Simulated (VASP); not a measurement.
Wanted: the native input for a VASP 6.6.1 run.

* Task: single point
* Functional: PBEsol
* Potentials or basis: VASP PAW PBE potentials, release 64 (K_sv, Cu, Mg, F)
* Cutoff: 600 eV
* k mesh: 3 × 3 × 2
* Occupations: gaussian, width 0.05 eV
* Spin: collinear spin
* Starting moments: [0.0, 0.0, 0.0, 0.0, 0.96, 0.0, 0.0, 0.0, 0.02, 0.0, 0.02, 0.0, 0.02, 0.0, 0.02, 0.0, 0.0, 0.0, 0.0, 0.0] μB
* Hubbard terms: Cu d U = 5.0 eV
* Dipole correction: no
* Further INCAR settings: ALGO = Normal; EDIFF = 1e-06; NBANDS = 88

The structure of K4Mg3CuF12 lies in POSCAR:

```
K4Mg3CuF12
1.0
    3.9897000000      3.9897000000      0.0000000000
   -3.9897000000      3.9897000000      0.0000000000
    0.0000000000      0.0000000000      7.9794000000
K Cu Mg F
4 1 3 12
Direct
    0.5000000000      0.0000000000      0.2526347912
    0.5000000000      0.0000000000      0.7473652088
    0.0000000000      0.5000000000      0.2526347912
    0.0000000000      0.5000000000      0.7473652088
    0.0000000000      1.0000000000      0.0000000000
    0.0000000000      1.0000000000      0.5000000000
    0.5000000000      0.5000000000      0.0000000000
    0.5000000000      0.5000000000      0.5000000000
    0.2480256491      0.7519743509      0.0000000000
    0.2517823463      0.7482176537      0.5000000000
    0.7519743509      0.2480256491      0.0000000000
    0.7482176537      0.2517823463      0.5000000000
    0.2480256491      0.2480256491      0.0000000000
    0.2517823463      0.2517823463      0.5000000000
    0.7519743509      0.7519743509      0.0000000000
    0.7482176537      0.7482176537      0.5000000000
    0.0000000000      1.0000000000      0.2599994205
    0.0000000000      1.0000000000      0.7400005795
    0.5000000000      0.5000000000      0.2475244483
    0.5000000000      0.5000000000      0.7524755517
```

One way to write it, as run:

INCAR

```
SYSTEM = K4Mg3CuF12
PREC     = Accurate       ! precision mode
ENCUT    = 600            ! plane-wave cutoff, eV
EDIFF    = 1E-6           ! SCF threshold, eV
ISMEAR   = 0              ! smearing method
SIGMA    = 0.05           ! smearing width, eV
LREAL    = .FALSE.        ! projectors in reciprocal space
LASPH    = .TRUE.         ! aspherical terms in the spheres
NELM     = 200            ! most SCF steps
ALGO     = Normal         ! electronic algorithm
ISIF     = 2              ! what is computed and relaxed
LWAVE    = .FALSE.        ! write WAVECAR
LCHARG   = .FALSE.        ! write CHGCAR
ISPIN    = 2              ! spin polarisation
MAGMOM   = 0 0 0 0 0.96 0 0 0 0.02 0 0.02 0 0.02 0 0.02 0 0 0 0 0 ! initial moments
LORBIT   = 11             ! projections on sites
LMAXMIX  = 4              ! l up to which the mixer works
LDAU     = .TRUE.         ! DFT+U
LDAUTYPE = 2            
LDAUL    = -1 2 -1 -1     ! shell
LDAUU    = 0 5 0 0        ! U, eV
LDAUJ    = 0 0 0 0      
LDAUPRINT= 1            
GGA      = PS             ! functional
NBANDS   = 88             ! bands
GGA_COMPAT= .FALSE.
```

KPOINTS

```
Automatic mesh
0
G
  3 3 2
  0 0 0
```

Potentials or basis: VASP PAW PBE potentials, release 64 (K_sv, Cu, Mg, F).

Run with:

```sh
$ cat potpaw_PBE.64/K_sv/POTCAR potpaw_PBE.64/Cu/POTCAR potpaw_PBE.64/Mg/POTCAR potpaw_PBE.64/F/POTCAR > POTCAR
$ mpirun -np 1 vasp_std > vasp.out
```

It gave:

| Quantity | Value |
| --- | --- |
| Pressure | 0.0 GPa |
| Largest force | 0.189 eV/Å |
| Band gap on the k mesh | 2.52 eV |
| Net moment | 1.00 μB per cell |
| Site moments | K -0.00; Cu +0.84; Mg -0.00, +0.01, +0.00; F +0.04, +0.00, -0.00 (each value once) μB |
| Valence electrons inside the program's atomic spheres | K 7.56; Cu 9.69; Mg 0.39, 0.36, 0.37; F 6.10, 6.12, 6.11 (each value once) |

Caveat: the PAW data sets were made with another functional, which shifts forces and pressure a little; a cell with one magnetic atom can't hold antiferromagnetic order, which such compounds often take.

It took 19 min on 1 thread of Intel Xeon 8259CL (shared host), peak memory 0.64 GiB.
